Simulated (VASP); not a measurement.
Runs of VASP 6.6.1 on Mo. The structure is that of space group Fd-3m (No. 227), or close to it. The cells are those of the table. This isn't the form of Mo at room conditions, which is bcc.

```tsv
task	cell	gap on the mesh (eV)	pressure (GPa)
single point	a = 3.988 Å, angles 60.0°, 2 atoms	none	(a)
single point	a = 4.022 Å, angles 60.0°, 2 atoms	none	0.4
electric field gradients	a = 4.088 Å, angles 60.0°, 2 atoms	none	-4.4
electric field gradients	a = 3.954 Å, angles 60.0°, 2 atoms	none	6.5
single point	a = 3.954 Å, angles 60.0°, 2 atoms	none	6.5
electric field gradients	a = 4.022 Å, angles 60.0°, 2 atoms	none	0.4
electric field gradients	a = 3.988 Å, angles 60.0°, 2 atoms	none	3.3
single point	a = 4.088 Å, angles 60.0°, 2 atoms	none	-4.4
single point	a = 4.055 Å, angles 60.0°, 2 atoms	none	-2.2
electric field gradients	a = 4.055 Å, angles 60.0°, 2 atoms	none	-2.2
```

Alike in all rows: level PBE; potentials or basis VASP PAW PBE potentials, release 64 (Mo_sv); no spin polarisation; k mesh 11 × 11 × 11; cutoff (eV) 520; smearing fermi-dirac 0.05 eV.

Task: Estimate the missing entries.

Result: (a) 3.2.

Caveats: the cell stands under pressure (at least some runs); the cell stands under tension (at least some runs).

A k mesh can miss the band edges, and the runs leave out spin-orbit coupling on Mo.

A gap of «none» marks levels without a gap at the run's occupations.

Run times: 10 timed runs behind this (inputs of 2 atoms) took 52 to 95 s of wall time each (median 80 s), on one MPI rank of Intel Xeon 8259CL. Launch command: `mpirun -np 1 vasp_std > vasp.out`. The hosts were shared with other jobs, which can slow a run.
